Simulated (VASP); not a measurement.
# Be (Fd-3m) in VASP: further runs, part 2 of 2

VASP 6.6.1.

## Step 4: Single point, PBE

This run uses another cell than the first one, of 14.68 Å³/atom, 1.042 times its volume.

Contents of INCAR:

```
ALGO     = Normal         # electronic algorithm
EDIFF    = 1E-6           # SCF threshold, eV
ENCUT    = 520            # plane-wave cutoff, eV
GGA      = PE             # functional
ISIF     = 2              # what is computed and relaxed
ISMEAR   = -1             # smearing method
LASPH    = T              # aspherical terms in the spheres
LCHARG   = F              # write CHGCAR
LREAL    = F              # projectors in reciprocal space
LWAVE    = F              # write WAVECAR
NBANDS   = 9              # bands
NELM     = 80             # most SCF steps
PREC     = Accurate       # precision mode
SIGMA    = 0.08           # smearing width, eV
```

Contents of KPOINTS:

```
k-points
0
Gamma
  13 13 13
```

Contents of POSCAR:

```
Be
1.0
    0.0000000000      2.4484606479      2.4484606479
    2.4484606479      0.0000000000      2.4484606479
    2.4484606479      2.4484606479      0.0000000000
Be
2
Direct
    0.0000000000      0.0000000000      0.0000000000
    0.2500000000      0.2500000000      0.2500000000
```

Potentials or basis: VASP PAW PBE potentials, release 64 (Be).

Launch:

```
$ cat potpaw_PBE.64/Be/POTCAR > POTCAR
$ mpirun -np 1 vasp_std > vasp.out
```

OUTCAR:

```text
EDIFF = 1E-6
   ENCUT = 520
   GGA = PE
   ISIF = 2
   ISMEAR = -1
   LASPH = T
   LREAL = F
   NELM = 80
   PREC = Accurate

 ion  position               nearest neighbor table
   1  0.000  0.000  0.000-   2 2.12   2 2.12   2 2.12   2 2.12
   2  0.250  0.250  0.250-   1 2.12   1 2.12   1 2.12   1 2.12

  LATTYP: Found a face centered cubic cell.
 ALAT       =     4.8969212958

  Lattice vectors:

 A1 = (   0.0000000000,   2.4484606479,   2.4484606479)
 A2 = (   2.4484606479,   0.0000000000,   2.4484606479)
 A3 = (   2.4484606479,   2.4484606479,   0.0000000000)

Analysis of symmetry for initial positions (statically):
=====================================================================
 Subroutine PRICEL returns:
 Original cell was already a primitive cell.

 Routine SETGRP: Setting up the symmetry group for a
 face centered cubic supercell.

 Subroutine GETGRP returns: Found 48 space group operations
 (whereof 24 operations were pure point group operations)
 out of a pool of 48 trial point group operations.

The static configuration has the point symmetry T_d .
 The point group associated with its full space group is O_h .

Analysis of symmetry for dynamics (positions and initial velocities):
=====================================================================
 Subroutine PRICEL returns:
 Original cell was already a primitive cell.

 Routine SETGRP: Setting up the symmetry group for a
 face centered cubic supercell.

 Subroutine GETGRP returns: Found 48 space group operations
 (whereof 24 operations were pure point group operations)
 out of a pool of 48 trial point group operations.

The dynamic configuration has the point symmetry T_d .
 The point group associated with its full space group is O_h .

 Subroutine INISYM returns: Found 48 space group operations
 (whereof 24 operations are pure point group operations),
 and found     1 'primitive' translations

----------------------------------------------------------------------------------------

                                     Primitive cell

  volume of cell :      29.3568

  direct lattice vectors                    reciprocal lattice vectors
     0.000000000  2.448460648  2.448460648    -0.204209939  0.204209939  0.204209939
     2.448460648  0.000000000  2.448460648     0.204209939 -0.204209939  0.204209939
     2.448460648  2.448460648  0.000000000     0.204209939  0.204209939 -0.204209939

  length of vectors
     3.462646255  3.462646255  3.462646255     0.353701990  0.353701990  0.353701990

  position of ions in fractional coordinates (direct lattice)
     0.000000000  0.000000000  0.000000000
     0.250000000  0.250000000  0.250000000

  ion indices of the primitive-cell ions
   primitive index   ion index
                 1           1
                 2           2

----------------------------------------------------------------------------------------

 KPOINTS: k-points

Automatic generation of k-mesh.
 Grid dimensions read from file:
 generate k-points for:   13   13   13

 Generating k-lattice:

  Cartesian coordinates                     Fractional coordinates (reciprocal lattice)
    -0.015708457  0.015708457  0.015708457     0.076923077  0.000000000  0.000000000
     0.015708457 -0.015708457  0.015708457     0.000000000  0.076923077  0.000000000
     0.015708457  0.015708457 -0.015708457     0.000000000  0.000000000  0.076923077

  Length of vectors
     0.027207845  0.027207845  0.027207845

  Shift w.r.t. Gamma in fractional coordinates (k-lattice)
     0.000000000  0.000000000  0.000000000

 Subroutine IBZKPT returns following result:
 ===========================================

 Found     84 irreducible k-points:

 Following reciprocal coordinates:
            Coordinates               Weight
  0.000000  0.000000  0.000000      1.000000
  0.076923  0.000000  0.000000      8.000000
  0.153846  0.000000  0.000000      8.000000
  0.230769  0.000000  0.000000      8.000000
  0.307692  0.000000  0.000000      8.000000
  0.384615  0.000000  0.000000      8.000000
[... 16 lines left out ...]
  0.384615  0.153846  0.000000     24.000000
  0.461538  0.153846  0.000000     24.000000
 [... further k-points ...]
   k-points           NKPTS =     84   k-points in BZ     NKDIM =     84   number of bands    NBANDS=      9
   number of dos      NEDOS =    301   number of ions     NIONS =      2
   total plane-waves  NPLWV =  21952
   dimension x,y,z NGX =    28 NGY =   28 NGZ =   28
   dimension x,y,z NGXF=    56 NGYF=   56 NGZF=   56
   ions per type =               2
   NGX,Y,Z   is equivalent  to a cutoff of  13.44, 13.44, 13.44 a.u.
   NGXF,Y,Z  is equivalent  to a cutoff of  26.89, 26.89, 26.89 a.u.
 SYSTEM =  unknown system
   PREC   = accura    normal or accurate (medium, high low for compatibility)
   ISTART =      0    job   : 0-new  1-cont  2-samecut
   ICHARG =      2    charge: 1-file 2-atom 10-const
   ISPIN  =      1    spin polarized calculation?
   LNONCOLLINEAR =      F non collinear calculations
   LSORBIT =      F    spin-orbit coupling
   LASPH  =      T    aspherical Exc in radial PAW
   ENCUT  =  520.0 eV  38.22 Ry    6.18 a.u.   6.44  6.44  6.44*2*pi/ulx,y,z
   NELM   =     80;   NELMIN=  2; NELMDL= -5     # of ELM steps
   EDIFF  = 0.1E-05   stopping-criterion for ELM
   LREAL  =      F    real-space projection
   EDIFFG = 0.1E-04   stopping-criterion for IOM
   NSW    =      0    number of steps for IOM
   IBRION =     -1    ionic relax: 0-MD 1-quasi-New 2-CG
   NFREE  =      0    steps in history (QN), initial steepest desc. (CG)
   ISIF   =      2    stress and relaxation
   ISYM   =      2    0-nonsym 1-usesym 2-fastsym
   POTIM  = 0.5000    time-step for ionic-motion
   TEBEG  =    0.0;   TEEND  =   0.0 temperature during run
   PSTRESS=    0.0 pullay stress
   NELECT =       4.0000    total number of electrons
   NUPDOWN=      -1.0000    fix difference up-down
   EMIN   =  10.00;   EMAX   =-10.00  energy-range for DOS
   EFERMI =   0.00;   METHOD = LEGACY
   ISMEAR =    -1;   SIGMA  =   0.08  broadening in eV -4-tet -1-fermi 0-gaus
   EFERMI_NEDOS =   21; number of points for ismear=-14 and -15
   IALGO  =     38    algorithm
   IMIX   =      4    mixing-type and parameters
     AMIX     =   0.40;   BMIX     =  1.00
     AMIX_MAG =   1.60;   BMIX_MAG =  1.00
  volume/ion in A,a.u.               =      14.68        99.05
  Fermi-wavevector in a.u.,A,eV,Ry     =   0.842413  1.591930  9.655505  0.709660
  Thomas-Fermi vector in A             =   1.957115
   LORBIT       =      0    0 simple, 1 ext, 2 COOP (PROOUT), +10 PAW based schemes
   GGA     = PE    functional components
   LHFCALC =     F    Hartree Fock is set to
   AEXX    =    0.0000 exact exchange contribution
   IVDW    =     0    specifies the selected vdW correction
   LEPSILON=     F    determine dielectric tensor
   LRPA    =     F    only Hartree local field effects (RPA)
 non-spin polarized calculation
  energy-cutoff  :      520.00
  volume of cell :       29.36
 maximum number of plane-waves:       809
 NGX is ok and might be reduce to    28
   NGX = 13   NGY = 13   NGZ = 13

 number of electron       4.0000000 magnetization

 Free energy of the ion-electron system (eV)
  ---------------------------------------------------
  ext. energy  EPLUGINS =         0.00000000
  ---------------------------------------------------
  free energy    TOTEN  =        -4.27546690 eV

  energy without entropy =       -4.25813033  energy(sigma->0) =       -4.26679861

 E-fermi :   1.7666     XC(G=0):  -8.5481

 val. band max:        1.7569750945   @ k =  -0.4615   0.3846   0.1538
 cond. band min:       1.7837955516   @ k =  -0.3846   0.3077   0.0769
 fundamental gap:      0.0268204571
 Fermi energy:         1.7665500887

 k-point     1 :       0.0000    0.0000    0.0000
  band No.  band energies     occupation
      1      -5.5061      2.00000
      2       6.5509      0.00000
      3       6.5509      0.00000
      4       6.5509      0.00000
      5       9.0830      0.00000
      6       9.0830      0.00000
      7       9.0830      0.00000
      8      15.8002      0.00000
      9      16.1584      0.00000
[... 265 lines left out ...]
 k-point    24 :       0.4615    0.1538    0.0000
  band No.  band energies     occupation
      1      -2.6891      2.00000
      2      -0.1100      2.00000
      3       3.9064      0.00000
      4       4.0336      0.00000
      5       9.3671      0.00000
      6      11.8367      0.00000
      7      12.6636      0.00000
      8      13.9752      0.00000
      9      16.9005      0.00000

 [... further k-points ...]

------------------------ aborting loop because EDIFF is reached ----------------------------------------

  FORCE on cell =-STRESS in cart. coord.  units (eV):
  Direction    XX          YY          ZZ          XY          YZ          ZX
  --------------------------------------------------------------------------------------
  -------------------------------------------------------------------------------------
  Total        0.0041793      0.0041793      0.0041793     -0.0000000      0.0000000      0.0000000
  in kB        0.2280873      0.2280873      0.2280873     -0.0000000      0.0000000      0.0000000
  external PRESSURE =       0.2280873 kB  Pullay stress =       0.0000000 kB

 VOLUME and BASIS-vectors are now :
 -----------------------------------------------------------------------------
  energy-cutoff  :      520.00
  volume of cell :       29.36
      direct lattice vectors                 reciprocal lattice vectors
     0.000000000  2.448460648  2.448460648    -0.204209939  0.204209939  0.204209939
     2.448460648  0.000000000  2.448460648     0.204209939 -0.204209939  0.204209939
     2.448460648  2.448460648  0.000000000     0.204209939  0.204209939 -0.204209939

 POSITION                                       TOTAL-FORCE (eV/Angst)
 -----------------------------------------------------------------------------------
      0.00000      0.00000      0.00000        -0.000000     -0.000000     -0.000000
      1.22423      1.22423      1.22423         0.000000      0.000000      0.000000
 -----------------------------------------------------------------------------------
    total drift:                                0.000000      0.000000      0.000000

  FREE ENERGIE OF THE ION-ELECTRON SYSTEM (eV)
  ---------------------------------------------------
  free  energy   TOTEN  =        -4.2754668993 eV

  energy  without entropy=       -4.2581303290  energy(sigma->0) =       -4.26679861
```

Run time: 38 s. Hardware: 1 thread of AMD EPYC 7R13, shared host; peak memory 0.13 GiB.

Results:

```
Free energy            : -4.2755 eV
Pressure               : 0.0 GPa
Band gap on the k mesh : zero (band 2 reaches 6.55 eV, above the bottom of band 3 at 0.45 eV)
```

## Step 5: Single point, PBE (volume scaled by 0.98)

Contents of INCAR:

```
SYSTEM = Be
PREC = Accurate
ENCUT = 520
EDIFF = 1E-6
ISMEAR = -1
SIGMA = 0.08
LREAL = .FALSE.
LASPH = .TRUE.
NELM = 60
ALGO = Normal
ISIF = 2
LWAVE = .FALSE.
LCHARG = .FALSE.
GGA = PE
NBANDS = 9
```

Contents of KPOINTS:

```
regular mesh
0
G
  13 13 13
  0 0 0
```

Contents of POSCAR:

```
Be
1.0
    0.0000000000      2.4320275310      2.4320275310
    2.4320275310      0.0000000000      2.4320275310
    2.4320275310      2.4320275310      0.0000000000
Be
2
Direct
    0.0000000000      0.0000000000      0.0000000000
    0.2500000000      0.2500000000      0.2500000000
```

Launch:

```
$ cat potpaw_PBE.64/Be/POTCAR > POTCAR
$ mpirun -np 1 vasp_std > vasp.out
```

Run time: 42 s. Hardware: 1 thread of AMD EPYC 7R13, shared host; peak memory 0.13 GiB.

It converged, with:

* Free energy: -4.2737 eV
* Pressure: 0.9 GPa
* Band gap on the k mesh: zero (band 2 reaches 6.73 eV, above the bottom of band 3 at 0.52 eV)

Levels at points of the mesh, in eV from the Fermi level:
```tsv
k point	band 1	band 2	band 3	band 4	band 5
(0.00, 0.00, 0.00)	-7.35	4.85	4.85	4.85	7.41
```

Caveat: the cell differs from its parent crystal (volume scaled by 0.98).

## Step 6: Single point, PBE

This run uses another cell than the first one, of 14.68 Å³/atom, 1.042 times its volume.

Contents of INCAR:

```
ALGO     = Normal         # electronic algorithm
EDIFF    = 1E-7           # SCF threshold, eV
ENCUT    = 520            # plane-wave cutoff, eV
GGA      = PE             # functional
ISIF     = 2              # what is computed and relaxed
ISMEAR   = -1             # smearing method
LASPH    = T              # aspherical terms in the spheres
LCHARG   = F              # write CHGCAR
LREAL    = F              # projectors in reciprocal space
LWAVE    = F              # write WAVECAR
NBANDS   = 9              # bands
NELM     = 100            # most SCF steps
PREC     = Accurate       # precision mode
SIGMA    = 0.08           # smearing width, eV
```

Contents of KPOINTS:

```
k-points
0
Gamma
  13 13 13
```

Contents of POSCAR:

```
Be
1.0
    0.0000000000      2.4484606417      2.4484606417
    2.4484606417      0.0000000000      2.4484606417
    2.4484606417      2.4484606417      0.0000000000
Be
2
Direct
    0.0000000000      0.0000000000      0.0000000000
    0.2500000000      0.2500000000      0.2500000000
```

Potentials or basis: VASP PAW PBE potentials, release 64 (Be).

Launch:

```
$ cat potpaw_PBE.64/Be/POTCAR > POTCAR
$ mpirun -np 1 vasp_std > vasp.out
```

Run time: 45 s. Hardware: 1 thread of AMD EPYC 7R13, shared host; peak memory 0.13 GiB.

The run converged. Its results:

* Free energy: -4.2755 eV
* Pressure: 0.0 GPa
* Band gap on the k mesh: zero (band 2 reaches 6.55 eV, above the bottom of band 3 at 0.45 eV)

Levels at points of the mesh, in eV from the Fermi level:
```
           k point  band 1  band 2  band 3  band 4  band 5  band 6  band 7
(0.00, 0.00, 0.00)   -7.27    4.78    4.78    4.78    7.32    7.32    7.32
```

## Step 7: The runs side by side

```csv
cell,gap on the mesh (eV),pressure (GPa)
"a = 3.416 Å, angles 60.0°, 2 atoms",none,2.0
"a = 3.463 Å, angles 60.0°, 2 atoms",none,0.0
"a = 3.439 Å, angles 60.0°, 2 atoms",none,0.9
```

Alike in all rows: task single point; level PBE; potentials or basis VASP PAW PBE potentials, release 64 (Be); no spin polarisation; k mesh 13 × 13 × 13; cutoff (eV) 520; smearing fermi-dirac 0.08 eV.

Total energies depend on the potentials used, so only differences within one code and one set of settings carry meaning.
